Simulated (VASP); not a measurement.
# NaBeH3 (Pm-3m) in VASP: a series of runs, part 2 of 2

VASP 6.6.1. Earlier steps stand in the parts before.

## 4. Single point, LDA

This run uses another cell than the first one, of 6.25 Å³/atom.

Input file INCAR:

```
SYSTEM = NaBeH3
ALGO = Normal
EDIFF = 1E-6
ENCUT = 600
GGA_COMPAT = .False.
ISIF = 2
ISMEAR = 0
LASPH = .True.
LCHARG = .False.
LREAL = .False.
LWAVE = .False.
NBANDS = 14
NELM = 120
PREC = Accurate
SIGMA = 0.01
```

Input file KPOINTS:

```
k-points
0
Gamma
  6 6 6
  0 0 0
```

Input file POSCAR:

```
NaBeH3
1.0
    3.1506153316      0.0000000000      0.0000000000
    0.0000000000      3.1506153316      0.0000000000
    0.0000000000      0.0000000000      3.1506153316
Na Be H
1 1 3
Direct
    0.5000000000      0.5000000000      0.5000000000
    0.0000000000      0.0000000000      0.0000000000
    0.5000000000      0.0000000000      0.0000000000
    0.0000000000      0.5000000000      0.0000000000
    0.0000000000      0.0000000000      0.5000000000
```

Potentials or basis: VASP PAW LDA potentials, release 64 (Na_pv, Be, H).

Command:

```console
$ cat potpaw_LDA.64/Na_pv/POTCAR potpaw_LDA.64/Be/POTCAR potpaw_LDA.64/H/POTCAR > POTCAR
$ mpirun -np 1 vasp_std > vasp.out
```

OUTCAR:

```text
SYSTEM = NaBeH3
   EDIFF = 1E-6
   ENCUT = 600
   ISIF = 2
   ISMEAR = 0
   LASPH = .True.
   LREAL = .False.
   NELM = 120
   PREC = Accurate

 ion  position               nearest neighbor table
   1  0.500  0.500  0.500-
   2  0.000  0.000  0.000-   3 1.58   4 1.58   5 1.58   5 1.58   4 1.58   3 1.58
   3  0.500  0.000  0.000-   2 1.58   2 1.58
   4  0.000  0.500  0.000-   2 1.58   2 1.58
   5  0.000  0.000  0.500-   2 1.58   2 1.58

  LATTYP: Found a simple cubic cell.
 ALAT       =     3.1506153316

  Lattice vectors:

 A1 = (   3.1506153316,   0.0000000000,   0.0000000000)
 A2 = (   0.0000000000,   3.1506153316,   0.0000000000)
 A3 = (   0.0000000000,   0.0000000000,   3.1506153316)

Analysis of symmetry for initial positions (statically):
=====================================================================
 Subroutine PRICEL returns:
 Original cell was already a primitive cell.

 Routine SETGRP: Setting up the symmetry group for a
 simple cubic supercell.

 Subroutine GETGRP returns: Found 48 space group operations
 (whereof 48 operations were pure point group operations)
 out of a pool of 48 trial point group operations.

The static configuration has the point symmetry O_h .

Analysis of symmetry for dynamics (positions and initial velocities):
=====================================================================
 Subroutine PRICEL returns:
 Original cell was already a primitive cell.

 Routine SETGRP: Setting up the symmetry group for a
 simple cubic supercell.

 Subroutine GETGRP returns: Found 48 space group operations
 (whereof 48 operations were pure point group operations)
 out of a pool of 48 trial point group operations.

The dynamic configuration has the point symmetry O_h .

 Subroutine INISYM returns: Found 48 space group operations
 (whereof 48 operations are pure point group operations),
 and found     1 'primitive' translations

----------------------------------------------------------------------------------------

                                     Primitive cell

  volume of cell :      31.2742

  direct lattice vectors                    reciprocal lattice vectors
     3.150615332  0.000000000  0.000000000     0.317398316  0.000000000  0.000000000
     0.000000000  3.150615332  0.000000000     0.000000000  0.317398316  0.000000000
     0.000000000  0.000000000  3.150615332     0.000000000  0.000000000  0.317398316

  length of vectors
     3.150615332  3.150615332  3.150615332     0.317398316  0.317398316  0.317398316

  position of ions in fractional coordinates (direct lattice)
     0.500000000  0.500000000  0.500000000
     0.000000000  0.000000000  0.000000000
     0.500000000  0.000000000  0.000000000
     0.000000000  0.500000000  0.000000000
     0.000000000  0.000000000  0.500000000

  ion indices of the primitive-cell ions
   primitive index   ion index
                 1           1
                 2           2
                 3           3
                 4           4
                 5           5

----------------------------------------------------------------------------------------

 KPOINTS: k-points

[... 27 lines left out ...]
  0.500000  0.000000  0.000000      3.000000
  0.166667  0.166667  0.000000     12.000000
  0.333333  0.166667  0.000000     24.000000
[... 12 lines left out ...]
  0.500000  0.500000  0.333333      6.000000
  0.500000  0.500000  0.500000      1.000000
   k-points           NKPTS =     20   k-points in BZ     NKDIM =     20   number of bands    NBANDS=     14
   number of dos      NEDOS =    301   number of ions     NIONS =      5
   total plane-waves  NPLWV =  21952
   dimension x,y,z NGX =    28 NGY =   28 NGZ =   28
   dimension x,y,z NGXF=    56 NGYF=   56 NGZF=   56
   ions per type =               1   1   3
   NGX,Y,Z   is equivalent  to a cutoff of  14.77, 14.77, 14.77 a.u.
   NGXF,Y,Z  is equivalent  to a cutoff of  29.55, 29.55, 29.55 a.u.
 SYSTEM =  NaBeH3
   PREC   = accura    normal or accurate (medium, high low for compatibility)
   ISTART =      0    job   : 0-new  1-cont  2-samecut
   ICHARG =      2    charge: 1-file 2-atom 10-const
   ISPIN  =      1    spin polarized calculation?
   LNONCOLLINEAR =      F non collinear calculations
   LSORBIT =      F    spin-orbit coupling
   LASPH  =      T    aspherical Exc in radial PAW
   ENCUT  =  600.0 eV  44.10 Ry    6.64 a.u.   6.29  6.29  6.29*2*pi/ulx,y,z
   NELM   =    120;   NELMIN=  2; NELMDL= -5     # of ELM steps
   EDIFF  = 0.1E-05   stopping-criterion for ELM
   LREAL  =      F    real-space projection
[... 7 lines left out ...]
   TEBEG  =    0.0;   TEEND  =   0.0 temperature during run
   PSTRESS=    0.0 pullay stress
   NELECT =      12.0000    total number of electrons
   NUPDOWN=      -1.0000    fix difference up-down
   EMIN   =  10.00;   EMAX   =-10.00  energy-range for DOS
   EFERMI =   0.00;   METHOD = LEGACY
   ISMEAR =     0;   SIGMA  =   0.01  broadening in eV -4-tet -1-fermi 0-gaus
   EFERMI_NEDOS =   21; number of points for ismear=-14 and -15
   IALGO  =     38    algorithm
   IMIX   =      4    mixing-type and parameters
     AMIX     =   0.40;   BMIX     =  1.00
     AMIX_MAG =   1.60;   BMIX_MAG =  1.00
  volume/ion in A,a.u.               =       6.25        42.21
  Fermi-wavevector in a.u.,A,eV,Ry     =   1.189615  2.248047 19.254754  1.415184
  Thomas-Fermi vector in A             =   2.325719
   LORBIT       =      0    0 simple, 1 ext, 2 COOP (PROOUT), +10 PAW based schemes
   GGA     = CA    functional components
   LHFCALC =     F    Hartree Fock is set to
   AEXX    =    0.0000 exact exchange contribution
   IVDW    =     0    specifies the selected vdW correction
   LEPSILON=     F    determine dielectric tensor
   LRPA    =     F    only Hartree local field effects (RPA)
 non-spin polarized calculation
 Gauss-broadening in eV      SIGMA  =   0.01
  energy-cutoff  :      600.00
  volume of cell :       31.27
 maximum number of plane-waves:      1064
 NGX is ok and might be reduce to    28

 number of electron      12.0000000 magnetization

 Free energy of the ion-electron system (eV)
  ---------------------------------------------------
  ext. energy  EPLUGINS =         0.00000000
  ---------------------------------------------------
  free energy    TOTEN  =       -16.57146808 eV

  energy without entropy =      -16.57146808  energy(sigma->0) =      -16.57146808

 E-fermi :   4.0469     XC(G=0): -10.4046

 val. band max:        3.9992363307   @ k =   0.5000   0.0000   0.0000
 cond. band min:       5.1227777185   @ k =   0.5000   0.5000   0.5000
 fundamental gap:      1.1235413878
 Fermi energy:         4.0468637703

 k-point     1 :       0.0000    0.0000    0.0000
  band No.  band energies     occupation
      1     -20.2474      2.00000
      2     -20.2474      2.00000
      3     -20.2474      2.00000
      4      -7.1529      2.00000
      5       3.0786      2.00000
      6       3.0786      2.00000
      7       6.9386      0.00000
      8       6.9386      0.00000
      9       6.9386      0.00000
     10      15.0695      0.00000
     11      19.7086      0.00000
     12      19.7086      0.00000
     13      21.6650      0.00000
     14      21.6650      0.00000
[... 309 lines left out ...]
      1     -20.3371      2.00000
      2     -20.3371      2.00000
      3     -20.3371      2.00000
      4      -1.3965      2.00000
      5      -1.3965      2.00000
      6      -1.3965      2.00000
      7       5.1228      0.00000
      8       8.0097      0.00000
      9       8.0097      0.00000
     10       8.0097      0.00000
     11      15.0905      0.00000
     12      22.3482      0.00000
     13      22.3482      0.00000
     14      22.3482      0.00000

------------------------ aborting loop because EDIFF is reached ----------------------------------------

  FORCE on cell =-STRESS in cart. coord.  units (eV):
  Direction    XX          YY          ZZ          XY          YZ          ZX
  --------------------------------------------------------------------------------------
  -------------------------------------------------------------------------------------
  Total        1.9839085      1.9839085      1.9839085      0.0000000     -0.0000000     -0.0000000
  in kB      101.6356523    101.6356523    101.6356523      0.0000000     -0.0000000     -0.0000000
  external PRESSURE =     101.6356523 kB  Pullay stress =       0.0000000 kB

 VOLUME and BASIS-vectors are now :
 -----------------------------------------------------------------------------
  energy-cutoff  :      600.00
  volume of cell :       31.27
      direct lattice vectors                 reciprocal lattice vectors
     3.150615332  0.000000000  0.000000000     0.317398316  0.000000000  0.000000000
     0.000000000  3.150615332  0.000000000     0.000000000  0.317398316  0.000000000
     0.000000000  0.000000000  3.150615332     0.000000000  0.000000000  0.317398316

 POSITION                                       TOTAL-FORCE (eV/Angst)
 -----------------------------------------------------------------------------------
      1.57531      1.57531      1.57531         0.000000      0.000000      0.000000
      0.00000      0.00000      0.00000         0.000000      0.000000      0.000000
      1.57531      0.00000      0.00000         0.000000      0.000000      0.000000
      0.00000      1.57531      0.00000         0.000000      0.000000      0.000000
      0.00000      0.00000      1.57531         0.000000      0.000000      0.000000
 -----------------------------------------------------------------------------------
    total drift:                                0.000000      0.000000      0.000000

  FREE ENERGIE OF THE ION-ELECTRON SYSTEM (eV)
  ---------------------------------------------------
  free  energy   TOTEN  =       -16.5714680847 eV

  energy  without entropy=      -16.5714680847  energy(sigma->0) =      -16.57146808
```

OSZICAR:

```text
N       E                     dE             d eps       ncg     rms          rms(c)
DAV:   1     0.644099340608E+02    0.64410E+02   -0.67694E+03   566   0.104E+03
DAV:   2    -0.142559349432E+02   -0.78666E+02   -0.74350E+02   626   0.288E+02
DAV:   3    -0.175787888376E+02   -0.33229E+01   -0.33072E+01   716   0.494E+01
DAV:   4    -0.176019398354E+02   -0.23151E-01   -0.23148E-01   632   0.412E+00
DAV:   5    -0.176020653453E+02   -0.12551E-03   -0.12551E-03   710   0.331E-01    0.510E+00
DAV:   6    -0.168986996805E+02    0.70337E+00   -0.23447E-01   778   0.646E+00    0.277E+00
DAV:   7    -0.165733994060E+02    0.32530E+00   -0.40532E-01   798   0.589E+00    0.383E-01
DAV:   8    -0.165718911716E+02    0.15082E-02   -0.17743E-02   680   0.174E+00    0.126E-01
DAV:   9    -0.165715059490E+02    0.38522E-03   -0.82749E-04   756   0.390E-01    0.425E-02
DAV:  10    -0.165714706631E+02    0.35286E-04   -0.10397E-04   700   0.814E-02    0.838E-03
DAV:  11    -0.165714682439E+02    0.24191E-05   -0.25691E-06   656   0.179E-02    0.335E-03
DAV:  12    -0.165714680847E+02    0.15923E-06   -0.36530E-07   412   0.378E-03
   1 F= -.16571468E+02 E0= -.16571468E+02  d E =-.110325E-13
```

Run time: 12 s. Hardware: 1 thread of Intel Xeon 8481C, shared host; peak memory 0.14 GiB.

Results:

| Property | Result |
| --- | --- |
| Free energy | -16.5715 eV |
| Pressure | 10.2 GPa |
| Band gap on the k mesh | 1.12 eV (least direct gap 3.86 eV) |

Caveat: the cell stands under pressure. A k mesh can miss the band edges.

## 5. Overview

| task | cell | gap on the mesh (eV) | pressure (GPa) |
| --- | --- | --- | --- |
| relaxation of cell and atoms | relaxed to 10 GPa from a = 3.343 Å, 5 atoms | 1.12 | 10.1 |
| single point | a = 3.060 Å, 5 atoms | 1.38 | 20.3 |
| single point | a = 3.151 Å, 5 atoms | 1.12 | 10.2 |

Alike in all rows: level LDA; potentials or basis VASP PAW LDA potentials, release 64 (Na_pv, Be, H); no spin polarisation; k mesh 6 × 6 × 6; cutoff (eV) 600; smearing gaussian 0.01 eV.

Caveats: the cell stands under pressure (at least some runs); the cell is relaxed towards a set pressure, so the run minimises the enthalpy, not the energy (at least some runs); the volume moved by over 15 % at a fixed basis, so the end points are rough (at least some runs).

Total energies depend on the potentials used, so only differences within one code and one set of settings carry meaning.
